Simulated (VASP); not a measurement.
# V2H (C2/m) in VASP: a series of runs

Runs on V2H. Level: PBEsol. Tasks: single point.

All numbers are computed with VASP 6.6.1; they aren't measurements. Logs are shortened: lines on timing, memory, paths and dates and some standing lists are left out, and cuts for length are marked.

## 1. The cell of the first run

Symmetry: C2/m, No. 12, monoclinic system. Conventional cell: a = 4.379 Å, b = 2.919 Å, c = 4.404 Å, α = 90.00°, β = 97.29°, γ = 90.00°. V (site symmetry m) has 3 H at 1.78 to 2.06 Å within 2.4 Å. Within 2.4 Å of H (site symmetry 2/m) lie 6 V at 1.78 to 2.06 Å.

## 2. Single point, PBEsol

INCAR reads:

```
ALGO = Normal
EDIFF = 1E-6
ENCUT = 520
GGA = PS
ISIF = 2
ISMEAR = 0
LASPH = True
LCHARG = True
LELF = True
LREAL = False
LVHAR = True
LWAVE = False
NBANDS = 20
NELM = 100
PREC = Accurate
SIGMA = 0.1
```

KPOINTS reads:

```
k-points
0
Gamma
  18 18 10
```

POSCAR reads:

```
V2H
1.0
    2.1892636283     -1.4597051145     -0.0348311461
    2.1892636283      1.4597051145     -0.0348311461
   -0.4889465510      0.0000000000      4.3767156943
V H
2 1
Direct
    0.7708385889      0.7708385889      0.7319628425
    0.2291614111      0.2291614111      0.2680371575
    0.5000000000      0.5000000000      0.0000000000
```

Potentials or basis: VASP PAW PBE potentials, release 64 (V_sv, H).

On the command line:

```console
> cat potpaw_PBE.64/V_sv/POTCAR potpaw_PBE.64/H/POTCAR > POTCAR
> mpirun -np 1 vasp_std > vasp.out
```

OUTCAR:

```text
EDIFF = 1E-6
   ENCUT = 520
   GGA = PS
   ISIF = 2
   ISMEAR = 0
   LASPH = True
   LREAL = False
   NELM = 100
   PREC = Accurate

 ion  position               nearest neighbor table
   1  0.771  0.771  0.732-   3 1.78   2 2.50   2 2.50   2 2.80   2 2.80   2 2.90
   2  0.229  0.229  0.268-   3 1.78   1 2.50   1 2.50   1 2.80   1 2.80   1 2.90
   3  0.500  0.500  0.000-   1 1.78   2 1.78

  LATTYP: Found a base centered monoclinic cell.
 ALAT       =     4.3790813845
 B/A-ratio  =     0.6666718366
 C/A-ratio  =     1.0056772303
 COS(beta)  =    -0.1268203085

  Lattice vectors:

 A1 = (   2.1892636283,  -1.4597051145,  -0.0348311461)
 A2 = (   2.1892636283,   1.4597051145,  -0.0348311461)
 A3 = (  -0.4889465510,   0.0000000000,   4.3767156943)

Analysis of symmetry for initial positions (statically):
=====================================================================
 Subroutine PRICEL returns:
 Original cell was already a primitive cell.

 Routine SETGRP: Setting up the symmetry group for a
 base centered monoclinic supercell.

 Subroutine GETGRP returns: Found  4 space group operations
 (whereof  4 operations were pure point group operations)
 out of a pool of  4 trial point group operations.

The static configuration has the point symmetry C_2h.

Analysis of symmetry for dynamics (positions and initial velocities):
=====================================================================
 Subroutine PRICEL returns:
 Original cell was already a primitive cell.

 Routine SETGRP: Setting up the symmetry group for a
 base centered monoclinic supercell.

 Subroutine GETGRP returns: Found  4 space group operations
 (whereof  4 operations were pure point group operations)
 out of a pool of  4 trial point group operations.

The dynamic configuration has the point symmetry C_2h.

 Subroutine INISYM returns: Found  4 space group operations
 (whereof  4 operations are pure point group operations),
 and found     1 'primitive' translations

----------------------------------------------------------------------------------------

                                     Primitive cell

  volume of cell :      27.9234

  direct lattice vectors                    reciprocal lattice vectors
     2.189263628 -1.459705114 -0.034831146     0.228793952 -0.342534937  0.025559808
     2.189263628  1.459705114 -0.034831146     0.228793952  0.342534937  0.025559808
    -0.488946551  0.000000000  4.376715694     0.003641614  0.000000000  0.228888652

  length of vectors
     2.631506691  2.631506691  4.403942438     0.412710746  0.412710746  0.228917619

  position of ions in fractional coordinates (direct lattice)
     0.770838589  0.770838589  0.731962843
     0.229161411  0.229161411  0.268037157
     0.500000000  0.500000000  0.000000000

  ion indices of the primitive-cell ions
   primitive index   ion index
                 1           1
                 2           2
                 3           3

----------------------------------------------------------------------------------------

 KPOINTS: k-points

Automatic generation of k-mesh.
 Grid dimensions read from file:
 generate k-points for:   18   18   10

 Generating k-lattice:

  Cartesian coordinates                     Fractional coordinates (reciprocal lattice)
     0.012710775 -0.019029719  0.001419989     0.055555556  0.000000000  0.000000000
     0.012710775  0.019029719  0.001419989     0.000000000  0.055555556  0.000000000
     0.000364161  0.000000000  0.022888865     0.000000000  0.000000000  0.100000000

  Length of vectors
     0.022928375  0.022928375  0.022891762

  Shift w.r.t. Gamma in fractional coordinates (k-lattice)
     0.000000000  0.000000000  0.000000000

 Subroutine IBZKPT returns following result:
 ===========================================

 Found    866 irreducible k-points:

 Following reciprocal coordinates:
            Coordinates               Weight
  0.000000  0.000000  0.000000      1.000000
  0.055556 -0.000000  0.000000      4.000000
  0.111111 -0.000000  0.000000      4.000000
  0.166667 -0.000000  0.000000      4.000000
  0.222222 -0.000000 -0.000000      4.000000
  0.277778  0.000000  0.000000      4.000000
[... 16 lines left out ...]
 -0.277778  0.055556 -0.000000      4.000000
 -0.222222  0.055556 -0.000000      4.000000
 [... further k-points ...]
   k-points           NKPTS =    866   k-points in BZ     NKDIM =    866   number of bands    NBANDS=     20
   number of dos      NEDOS =    301   number of ions     NIONS =      3
   total plane-waves  NPLWV =  14400
   dimension x,y,z NGX =    20 NGY =   20 NGZ =   36
   dimension x,y,z NGXF=    40 NGYF=   40 NGZF=   72
   ions per type =               2   1
   NGX,Y,Z   is equivalent  to a cutoff of  12.64, 12.64, 13.59 a.u.
   NGXF,Y,Z  is equivalent  to a cutoff of  25.27, 25.27, 27.18 a.u.
 SYSTEM =  unknown system
   PREC   = accura    normal or accurate (medium, high low for compatibility)
   ISTART =      0    job   : 0-new  1-cont  2-samecut
   ICHARG =      2    charge: 1-file 2-atom 10-const
   ISPIN  =      1    spin polarized calculation?
   LNONCOLLINEAR =      F non collinear calculations
   LSORBIT =      F    spin-orbit coupling
   LASPH  =      T    aspherical Exc in radial PAW
   ENCUT  =  520.0 eV  38.22 Ry    6.18 a.u.   4.89  4.89  8.19*2*pi/ulx,y,z
   NELM   =    100;   NELMIN=  2; NELMDL= -5     # of ELM steps
   EDIFF  = 0.1E-05   stopping-criterion for ELM
   LREAL  =      F    real-space projection
   EDIFFG = 0.1E-04   stopping-criterion for IOM
   NSW    =      0    number of steps for IOM
   IBRION =     -1    ionic relax: 0-MD 1-quasi-New 2-CG
   NFREE  =      0    steps in history (QN), initial steepest desc. (CG)
   ISIF   =      2    stress and relaxation
   ISYM   =      2    0-nonsym 1-usesym 2-fastsym
   POTIM  = 0.5000    time-step for ionic-motion
   TEBEG  =    0.0;   TEEND  =   0.0 temperature during run
   PSTRESS=    0.0 pullay stress
   NELECT =      27.0000    total number of electrons
   NUPDOWN=      -1.0000    fix difference up-down
   EMIN   =  10.00;   EMAX   =-10.00  energy-range for DOS
   EFERMI =   0.00;   METHOD = LEGACY
   ISMEAR =     0;   SIGMA  =   0.10  broadening in eV -4-tet -1-fermi 0-gaus
   EFERMI_NEDOS =   21; number of points for ismear=-14 and -15
   IALGO  =     38    algorithm
   IMIX   =      4    mixing-type and parameters
     AMIX     =   0.40;   BMIX     =  1.00
     AMIX_MAG =   1.60;   BMIX_MAG =  1.00
  volume/ion in A,a.u.               =       9.31        62.81
  Fermi-wavevector in a.u.,A,eV,Ry     =   1.618849  3.059182 35.656425  2.620673
  Thomas-Fermi vector in A             =   2.713046
   LORBIT       =      0    0 simple, 1 ext, 2 COOP (PROOUT), +10 PAW based schemes
   GGA     = PS    functional components
   LHFCALC =     F    Hartree Fock is set to
   AEXX    =    0.0000 exact exchange contribution
   IVDW    =     0    specifies the selected vdW correction
   LEPSILON=     F    determine dielectric tensor
   LRPA    =     F    only Hartree local field effects (RPA)
 non-spin polarized calculation
 Gauss-broadening in eV      SIGMA  =   0.10
  energy-cutoff  :      520.00
  volume of cell :       27.92
 maximum number of plane-waves:       772
   NGX =  9   NGY =  9   NGZ = 17

 number of electron      27.0000002 magnetization

 Free energy of the ion-electron system (eV)
  ---------------------------------------------------
  ext. energy  EPLUGINS =         0.00000000
  ---------------------------------------------------
  free energy    TOTEN  =       -23.12534111 eV

  energy without entropy =      -23.11442900  energy(sigma->0) =      -23.11988506

 E-fermi :   9.8933     XC(G=0): -13.2158

 val. band max:        9.8927775698   @ k =  -0.0556  -0.0000   0.1000
 cond. band min:       9.8937316125   @ k =  -0.3889   0.1667   0.3000
 fundamental gap:      0.0009540427
 Fermi energy:         9.8932785825

 k-point     1 :       0.0000    0.0000    0.0000
  band No.  band energies     occupation
      1     -53.7573      2.00000
      2     -53.5604      2.00000
      3     -28.1076      2.00000
      4     -27.4365      2.00000
      5     -27.2258      2.00000
      6     -27.2149      2.00000
[... 12 lines left out ...]
     19      12.4367      0.00000
     20      13.5214      0.00000

 k-point     2 :       0.0556   -0.0000    0.0000
  band No.  band energies     occupation
      1     -53.7529      2.00000
      2     -53.5589      2.00000
      3     -28.0989      2.00000
      4     -27.4483      2.00000
      5     -27.2347      2.00000
      6     -27.2254      2.00000
[... 12 lines left out ...]
     19      12.4931      0.00000
     20      13.6164      0.00000

 k-point     3 :       0.1111   -0.0000    0.0000
  band No.  band energies     occupation
      1     -53.7402      2.00000
      2     -53.5550      2.00000
      3     -28.0733      2.00000
      4     -27.4847      2.00000
      5     -27.2813      2.00000
      6     -27.2511      2.00000
[... 12 lines left out ...]
     19      12.5730      0.00000
     20      13.9243      0.00000

 k-point     4 :       0.1667   -0.0000    0.0000
  band No.  band energies     occupation
      1     -53.7203      2.00000
      2     -53.5493      2.00000
      3     -28.0328      2.00000
      4     -27.5468      2.00000
      5     -27.3677      2.00000
      6     -27.2832      2.00000
[... 429 lines left out ...]
 k-point    23 :      -0.2778    0.0556   -0.0000
  band No.  band energies     occupation
      1     -53.6501      2.00000
      2     -53.5426      2.00000
      3     -27.8903      2.00000
      4     -27.7412      2.00000
      5     -27.5907      2.00000
      6     -27.3922      2.00000
[... 12 lines left out ...]
     19      12.5486      0.00000
     20      16.0148      0.00000

 k-point    24 :      -0.2222    0.0556   -0.0000
  band No.  band energies     occupation
      1     -53.6800      2.00000
      2     -53.5458      2.00000
      3     -27.9455      2.00000
      4     -27.6553      2.00000
      5     -27.4905      2.00000
      6     -27.3503      2.00000
[... 12 lines left out ...]
     19      12.5222      0.00000
     20      15.4275      0.00000

 [... further k-points ...]

------------------------ aborting loop because EDIFF is reached ----------------------------------------

  FORCE on cell =-STRESS in cart. coord.  units (eV):
  Direction    XX          YY          ZZ          XY          YZ          ZX
  --------------------------------------------------------------------------------------
  -------------------------------------------------------------------------------------
  Total        0.0353700      0.0216760      0.0276974      0.0000000      0.0000000     -0.0115675
  in kB        2.0294448      1.2437158      1.5892067      0.0000000      0.0000000     -0.6637160
  external PRESSURE =       1.6207891 kB  Pullay stress =       0.0000000 kB

 VOLUME and BASIS-vectors are now :
 -----------------------------------------------------------------------------
  energy-cutoff  :      520.00
  volume of cell :       27.92
      direct lattice vectors                 reciprocal lattice vectors
     2.189263628 -1.459705114 -0.034831146     0.228793952 -0.342534937  0.025559808
     2.189263628  1.459705114 -0.034831146     0.228793952  0.342534937  0.025559808
    -0.488946551  0.000000000  4.376715694     0.003641614  0.000000000  0.228888652

 POSITION                                       TOTAL-FORCE (eV/Angst)
 -----------------------------------------------------------------------------------
      3.01725      0.00000      3.14989         0.004009      0.000000     -0.005530
      0.87233      0.00000      1.15716        -0.004009      0.000000      0.005530
      2.18926      0.00000     -0.03483         0.000000      0.000000     -0.000000
 -----------------------------------------------------------------------------------
    total drift:                               -0.000000     -0.000000      0.000000

  FREE ENERGIE OF THE ION-ELECTRON SYSTEM (eV)
  ---------------------------------------------------
  free  energy   TOTEN  =       -23.1253411083 eV

  energy  without entropy=      -23.1144290047  energy(sigma->0) =      -23.11988506
```

Wall time 4.7 min (1 thread of Intel Xeon 6975P-C (Granite Rapids), shared host); peak memory 0.48 GiB.

What came out:

```yaml
Free_energy: -23.1253 eV
Pressure: 0.2 GPa
Largest_force: 0.007 eV/Å
```

Forces on the atoms (eV/Å):
```
V    0.004  0.000 -0.006
V   -0.004  0.000  0.006
H    0.000  0.000  0.000
```

Caveat: the PAW data sets were made with another functional, which shifts forces and pressure a little.

[end of part 1 of 2]
